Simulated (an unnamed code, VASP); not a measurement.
CoO in VASP and in the unnamed code

The input INCAR:

```
SYSTEM = CoO
  PREC = Accurate
  ENCUT = 1340
  EDIFF = 1E-6
  ISMEAR = 0
  SIGMA = 0.05
  LREAL = .FALSE.
  LASPH = .TRUE.
  NELM = 200
  ALGO = Normal
  ISIF = 2
  LWAVE = .FALSE.
  LCHARG = .FALSE.
  ISPIN = 2
  MAGMOM = 2.81 0.3
  LORBIT = 11
  LMAXMIX = 4
  LDAU = .TRUE.
  LDAUTYPE = 2
  LDAUL = 2 -1
  LDAUU = 3.3 0
  LDAUJ = 0 0
  LDAUPRINT = 1
  NBANDS = 22
  GGA_COMPAT = .FALSE.
```

The input KPOINTS:

```
regular mesh
0
G
  10 10 10
  0 0 0
```

Contents of POSCAR:

```
CoO
1.0
    0.0000000000      2.0984239479      2.0984239479
    2.0984239479      0.0000000000      2.0984239479
    2.0984239479      2.0984239479      0.0000000000
Co O
1 1
Direct
    0.0000000000      0.0000000000      0.0000000000
    0.5000000000      0.5000000000      0.5000000000
```

Input for the unnamed code:

```yaml
crystal:
  lattice:
    - [0.0, 2.0984239479, 2.0984239479]
    - [2.0984239479, 0.0, 2.0984239479]
    - [2.0984239479, 2.0984239479, 0.0]
  atoms:
    - { symbol: Co, position: [0.0, 0.0, 0.0], spin: 2.8 }
    - { symbol: O, position: [0.5, 0.5, 0.5] }
basis:
  ecutwfc: 420
  ecutrho_ratio: 4
kpoints:
  mp_grid: { grid: [10, 10, 10] }
hamiltonian:
  xc: lda
  hubbard:
    sites:
      - { species: Co, l: d, u_eff: 3.3, starting_ns: start.occupation_matrices }
    ns_hold: { iters: 6 }
scf:
  occupations: { method: gaussian, width: 0.05 }
  lower_state_search: "off"
output:
  forces: true
  stress: true
  eigenvalues: true
  populations: true
  hubbard: { sites: [{ species: Co, l: d }] }
magnetization:
  spin_polarized: true
```

Alike in both runs: task single point; functional LDA; k mesh 10 × 10 × 10; occupations gaussian, width 0.05 eV; collinear spin; Hubbard terms Co d U = 3.3 eV.

|  | VASP | unnamed code |
| --- | --- | --- |
| version | VASP 6.6.1 | unnamed code |
| potentials or method | VASP PAW LDA potentials, release 64 (Co_sv, O_h) | scalar-relativistic, plane waves, PAW |
| plane-wave cutoff (eV) | 1340 | 420 |
| valence electrons in the cell | 23 | 23 |

|  | VASP | unnamed code | unnamed code less VASP |
| --- | --- | --- | --- |
| pressure (GPa) | -8.9 | 0.0 | +8.86 |
| net moment per atom (μB) | 1.50 | 1.50 | 0.000 |
| size of the moment on the site where the two differ most (μB) | 2.65 | 2.55 | -0.098 |

LDA's correlation is that of Perdew and Zunger in VASP and of Perdew and Wang (1992) in the unnamed code. Site moments also hang on the region over which each program counts them. The programs project onto different local orbitals, so the same U acts differently, and such runs can settle in different states. The unnamed code's warnings: symmetry narrowed by occupation matrices.

How long it took:

- unnamed code: 2.3 s of wall time on 4 threads of an Arm Neoverse V2, started by `dft run input.yaml --threads 4 --pin off --max-ram 8192MiB --backend cpu --events-out ev --progress --plain --runs-dir out`.

Each time is that of a single run on a shared host, so it is rough. A run may also have computed things that aren't shown. The unnamed code was a development build. These times show the scale of the cost.
